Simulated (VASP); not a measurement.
# SrGa15O24 (a cell with a defect) in VASP: single point with PBE

Aim: the single point of SrGa15O24 (a cell with a defect) with PBE.

Program: VASP 6.6.1. These are calculated values, not measurements. Logs are shortened: lines on timing, memory, paths and dates and some standing lists are left out, and cuts for length are marked.

## 1. The cell of the first run

The cell holds a defect, 40 atoms: a = 5.399 Å, b = 10.798 Å, c = 10.798 Å, α = 55.86°, β = 55.86°, γ = 55.86°.

## 2. Single point, PBE

Input file INCAR:

```
PREC     = Accurate       # precision mode
ENCUT    = 520            # plane-wave cutoff, eV
EDIFF    = 1E-6           # SCF threshold, eV
ISMEAR   = -1             # smearing method
SIGMA    = 0.01           # smearing width, eV
LREAL    = Auto         
LASPH    = T              # aspherical terms in the spheres
NELM     = 120            # most SCF steps
ALGO     = Normal         # electronic algorithm
ISIF     = 2              # what is computed and relaxed
LWAVE    = F              # write WAVECAR
LCHARG   = F              # write CHGCAR
GGA      = PE             # functional
NELECT   = 348.0        
NBANDS   = 200            # bands
GGA_COMPAT= F
```

Input file KPOINTS:

```
Automatic mesh
0
Gamma
  2 2 2
  0.5 0.5 0.5
```

Input file POSCAR:

```
SrGa15O24
1.0
    2.5289754451      1.4601046709      4.5413080054
   -5.0579508901      2.9202093417      9.0826160107
    0.0000000000     -5.8404185822      9.0826160433
Sr Ga O
1 15 24
Direct
    0.8974295812      0.4415059829      0.4395150605
    0.6768872412      0.3196603937      0.3238645968
    0.1454306140      0.0760594028      0.0712845729
    0.3588177431      0.1783086098      0.1777295751
    0.8417390670      0.4299042894      0.9364091494
    0.6391632497      0.3149597193      0.8347100336
    0.1538501338      0.0616685932      0.5753804571
    0.3653571438      0.1799685798      0.6828152088
    0.8686977407      0.9280983697      0.4207463920
    0.6314094886      0.8357713873      0.3177573063
    0.1396781673      0.5753934811      0.0669422778
    0.3538742383      0.6812962962      0.1791442410
    0.8539839271      0.9318590222      0.9279105479
    0.6465737063      0.8229051920      0.8235661863
    0.1321035087      0.5736029905      0.5753926336
    0.3582472488      0.6764650784      0.6814538884
    0.7484038340      0.2253506885      0.0269031739
    0.4531425753      0.0240500866      0.3733803141
    0.0617004779      0.3765731282      0.2121348234
    0.3418263965      0.2273029834      0.4863374158
    0.9587602248      0.1233350077      0.2764131008
    0.5431794657      0.4718437467      0.1337146408
    0.7687032206      0.2113327315      0.5322233712
    0.4491492864      0.0260999442      0.8739759431
    0.0405883043      0.3756260284      0.7176165108
    0.2389116574      0.2769042077      0.9740716510
    0.9486982213      0.1246507945      0.7769507874
    0.4756357837      0.4758153385      0.6654996875
    0.7424555810      0.7258479142      0.0241187620
    0.4080400033      0.5234492096      0.3803838985
    0.0596383351      0.8807217687      0.2207159305
    0.2546109004      0.7717357659      0.4712069404
    0.9481462057      0.6686962838      0.2319677529
    0.5524059345      0.9820531685      0.1188614290
    0.7509880821      0.7137800463      0.5203914361
    0.4472057743      0.5275883299      0.8790197871
    0.0508363054      0.8700739646      0.7241897895
    0.2527360566      0.7811519132      0.9600465324
    0.9264037262      0.6265302534      0.7777798826
    0.5629319424      0.9510291515      0.6269350525
```

Potentials or basis: VASP PAW PBE potentials, release 64 (Sr_sv, Ga_d, O).

The run is started by

```
$ cat potpaw_PBE.64/Sr_sv/POTCAR potpaw_PBE.64/Ga_d/POTCAR potpaw_PBE.64/O/POTCAR > POTCAR
$ mpirun -np 1 vasp_std > vasp.out
```

OUTCAR:

```text
PREC = Accurate
   ENCUT = 520
   EDIFF = 1E-6
   ISMEAR = -1
   LREAL = Auto
   LASPH = T
   NELM = 120
   ISIF = 2
   GGA = PE
   NELECT = 348.0

 ion  position               nearest neighbor table
   1  0.897  0.442  0.440-  33 2.24  28 2.26  20 2.28  23 2.46  19 2.47  30 2.61  30 2.99  35 3.09
                            11 3.11  25 3.12   2 3.16   7 3.17  15 3.19  22 3.21   2 3.28  10 3.30
   2  0.677  0.320  0.324-  21 1.95  20 1.96  19 1.98  22 2.00  30 2.06  23 2.08   4 2.87   1 3.16
                             1 3.28
   3  0.145  0.076  0.071-  31 1.92  17 1.96  24 1.97  26 2.03  34 2.07  21 2.09   4 2.86
   4  0.359  0.178  0.178-  19 1.91  17 1.94  18 1.95  34 2.07  21 2.07  26 2.14   3 2.86  10 2.87
                             2 2.87   6 2.88   1 3.93
   5  0.842  0.430  0.936-  26 1.93  22 1.94  39 1.94  36 2.06  17 2.09  25 2.25   6 2.89
   6  0.639  0.315  0.835-  28 1.91  26 1.94  27 1.95  17 2.02  25 2.08  36 2.14   4 2.88   5 2.89
                             1 3.31
   7  0.154  0.062  0.575-  23 1.90  37 1.93  18 1.96  20 2.04  40 2.07  27 2.13   1 3.17
   8  0.365  0.180  0.683-  24 1.89  25 1.92  23 1.93  20 1.95  27 2.17  40 2.37   1 3.52   1 3.93
[... 22 lines left out ...]
  27  0.949  0.125  0.777-  13 1.92   6 1.95   7 2.13   8 2.17   1 3.34
  28  0.476  0.476  0.665-   6 1.91  16 1.97  15 2.04   1 2.26
  29  0.742  0.726  0.024-  12 1.93  11 1.95  14 2.04  13 2.14
  30  0.408  0.523  0.380-  12 1.93  15 1.95   2 2.06   1 2.61   1 2.99
  31  0.060  0.881  0.221-   3 1.92  12 1.95   9 2.03  10 2.16
  32  0.255  0.772  0.471-   9 1.94  10 1.97  15 2.08  16 2.16   1 3.32
  33  0.948  0.669  0.232-  10 1.92  12 2.00  11 2.01   1 2.24
  34  0.552  0.982  0.119-  13 1.92  10 1.94   4 2.07   3 2.07
  35  0.751  0.714  0.520-  16 1.93  15 1.94  10 2.08   9 2.24   1 3.09
  36  0.447  0.528  0.879-  11 1.89  16 1.95   5 2.06   6 2.14
  37  0.051  0.870  0.724-  16 1.91   7 1.93  14 2.04  13 2.15
  38  0.253  0.781  0.960-  13 1.92  14 1.93  11 2.12  12 2.23
  39  0.926  0.627  0.778-  14 1.94   5 1.94  15 2.07  16 2.21
  40  0.563  0.951  0.627-  14 1.92   9 1.94   7 2.07   8 2.37

  LATTYP: Found a base centered monoclinic cell.
 ALAT       =    14.7964817519
 B/A-ratio  =     0.6836693986
 C/A-ratio  =     0.3648959281
 COS(beta)  =    -0.0893300005

  Lattice vectors:

 A1 = (   7.5869263352,  -1.4601046708,  -4.5413080053)
 A2 = (   2.5289754451,   7.3005232531,  -4.5413080379)
 A3 = (   2.5289754451,   1.4601046709,   4.5413080054)

Analysis of symmetry for initial positions (statically):
=====================================================================
 Subroutine PRICEL returns:
 Original cell was already a primitive cell.

 Routine SETGRP: Setting up the symmetry group for a
 base centered monoclinic supercell.

 Subroutine GETGRP returns: Found  1 space group operations
[... 182 lines left out ...]
   PSTRESS=    0.0 pullay stress
   NELECT =     348.0000    total number of electrons
   NUPDOWN=      -1.0000    fix difference up-down
   EMIN   =  10.00;   EMAX   =-10.00  energy-range for DOS
   EFERMI =   0.00;   METHOD = LEGACY
   ISMEAR =    -1;   SIGMA  =   0.01  broadening in eV -4-tet -1-fermi 0-gaus
   EFERMI_NEDOS =   21; number of points for ismear=-14 and -15
   IALGO  =     38    algorithm
   IMIX   =      4    mixing-type and parameters
     AMIX     =   0.40;   BMIX     =  1.00
     AMIX_MAG =   1.60;   BMIX_MAG =  1.00
  volume/ion in A,a.u.               =      10.06        67.90
  Fermi-wavevector in a.u.,A,eV,Ry     =   1.559652  2.947315 33.096358  2.432514
  Thomas-Fermi vector in A             =   2.662979
   LORBIT       =      0    0 simple, 1 ext, 2 COOP (PROOUT), +10 PAW based schemes
   GGA     = PE    functional components
   LHFCALC =     F    Hartree Fock is set to
   AEXX    =    0.0000 exact exchange contribution
   IVDW    =     0    specifies the selected vdW correction
   LEPSILON=     F    determine dielectric tensor
   LRPA    =     F    only Hartree local field effects (RPA)
 non-spin polarized calculation
  energy-cutoff  :      520.00
  volume of cell :      402.46
 maximum number of plane-waves:     10842
   NGX = 21   NGY = 41   NGZ = 41

 number of electron     348.0000019 magnetization

 Free energy of the ion-electron system (eV)
  ---------------------------------------------------
  ext. energy  EPLUGINS =         0.00000000
  ---------------------------------------------------
  free energy    TOTEN  =      -238.72038807 eV

  energy without entropy =     -238.70970961  energy(sigma->0) =     -238.71504884

 E-fermi :   4.1031     XC(G=0): -11.9517

 val. band max:        4.0994026703   @ k =   0.2500   0.2500   0.2500
 cond. band min:       4.1036870070   @ k =  -0.2500  -0.2500   0.2500
 fundamental gap:      0.0042843367
 Fermi energy:         4.1031216566

 k-point     1 :       0.2500    0.2500    0.2500
  band No.  band energies     occupation
      1     -27.0851      2.00000
      2     -14.5411      2.00000
      3     -13.9902      2.00000
      4     -13.9395      2.00000
      5     -13.8085      2.00000
      6     -13.7082      2.00000
[... 745 lines left out ...]
    185      11.0710      0.00000
    186      11.1888      0.00000
 [bands above 186 left out]

------------------------ aborting loop because EDIFF is reached ----------------------------------------

  FORCE on cell =-STRESS in cart. coord.  units (eV):
  Direction    XX          YY          ZZ          XY          YZ          ZX
  --------------------------------------------------------------------------------------
  -------------------------------------------------------------------------------------
  Total       12.3754741     13.2421642      6.4398015      0.2628229     -0.5687376     -0.3428599
  in kB       49.2664907     52.7167650     25.6367084      1.0462920     -2.2641318     -1.3649177
  external PRESSURE =      42.5399881 kB  Pullay stress =       0.0000000 kB

 VOLUME and BASIS-vectors are now :
 -----------------------------------------------------------------------------
  energy-cutoff  :      520.00
  volume of cell :      402.46
      direct lattice vectors                 reciprocal lattice vectors
     2.528975445  1.460104671  4.541308005     0.197708523  0.114147069  0.073400291
    -5.057950890  2.920209342  9.082616011    -0.098854262  0.057073535  0.036700146
     0.000000000 -5.840418582  9.082616043     0.000000000 -0.114147069  0.036700146

 POSITION                                       TOTAL-FORCE (eV/Angst)
 -----------------------------------------------------------------------------------
      0.03646      0.03268     12.07748         0.157373     -0.088843      0.084735
      0.09500      0.03030      8.91884        -0.117105      0.021787     -0.060379
     -0.01691      0.01812      1.99871         0.033342      0.018465     -0.075939
      0.00557      0.00659      4.86326        -0.046005      0.005394      0.054424
     -0.04570     -2.98458     16.23230        -0.064895      0.044674      0.011086
      0.02338     -3.02206     13.34465         0.006695      0.086508      0.015935
[... 32 lines left out ...]
     -0.82611     -1.36031     16.96189        -0.021056     -0.140288      0.001450
     -3.38662     -0.06242     16.88849        -0.000490      0.106285     -0.059788
 -----------------------------------------------------------------------------------
    total drift:                                0.001891     -0.003787      0.017611

  FREE ENERGIE OF THE ION-ELECTRON SYSTEM (eV)
  ---------------------------------------------------
  free  energy   TOTEN  =      -238.7203880659 eV

  energy  without entropy=     -238.7097096070  energy(sigma->0) =     -238.71504884
```

stdout:

```text
POSCAR found type information on POSCAR SrGaO
 POSCAR found :  3 types and      40 ions
 scaLAPACK will be used
 LDA part: xc-table for (Slater+PW92), standard interpolation
 POSCAR, INCAR and KPOINTS ok, starting setup
 FFT: planning ... GRIDC
 FFT: planning ... GRID_SOFT
 FFT: planning ... GRID
 WAVECAR not read
 entering main loop
 the old and the new charge density differ
 old charge density:   349.00000 new  348.00000
    0.441E+01
```

Run time: 27 min. Hardware: 1 thread of Intel Xeon Platinum 8259CL at 2.50GHz (Skylake/Cascade Lake), shared host; peak memory 0.68 GiB.

What came out:

```yaml
Free_energy: -238.7204 eV
Largest_force: 0.271 eV/Å
```

Forces in eV/Å, atoms in the order of the input:
```
Sr   0.157 -0.089  0.085
Ga  -0.117  0.022 -0.060
Ga   0.033  0.018 -0.076
Ga  -0.046  0.005  0.054
Ga  -0.065  0.045  0.011
Ga   0.007  0.087  0.016
Ga   0.002  0.020  0.022
Ga  -0.034  0.043 -0.035
Ga   0.044 -0.065  0.073
Ga   0.043 -0.041 -0.113
Ga   0.007 -0.008 -0.004
Ga   0.049  0.012 -0.038
Ga   0.027 -0.002 -0.072
Ga   0.048 -0.032  0.040
Ga   0.093  0.017  0.002
Ga  -0.049 -0.031 -0.025
O    0.026 -0.014 -0.007
O   -0.012  0.008  0.009
O    0.057 -0.017 -0.018
O    0.051  0.103 -0.061
O    0.044  0.036  0.019
O   -0.008  0.037 -0.024
O    0.032 -0.108  0.009
O   -0.001 -0.058  0.032
O   -0.081 -0.014  0.048
O    0.037 -0.050  0.032
O    0.025 -0.025 -0.037
O   -0.122 -0.023 -0.099
O   -0.039  0.036 -0.040
O    0.054 -0.038  0.000
O   -0.037  0.001 -0.009
O    0.014 -0.005  0.024
O   -0.203  0.116  0.136
O   -0.028 -0.002  0.026
O   -0.062  0.044  0.033
O    0.042  0.035 -0.013
O   -0.012  0.016  0.037
O    0.043 -0.045  0.083
O   -0.021 -0.140  0.001
O    0.000  0.106 -0.060
```

Levels at points of the mesh, in eV from the Fermi level:
```csv
k point,band 171,band 172,band 173,band 174,band 175,band 176,band 177,band 178
"(0.25, 0.25, 0.25)",-0.27,-0.23,-0.14,0.00,0.05,3.74,6.09,6.20
```

Caveat: the k points lie up to 0.58 Å⁻¹ apart; the cell carries a net charge on a neutralising background, which shifts energy and pressure; the cell is charged against a uniform background, so pressure and absolute levels hang on convention.
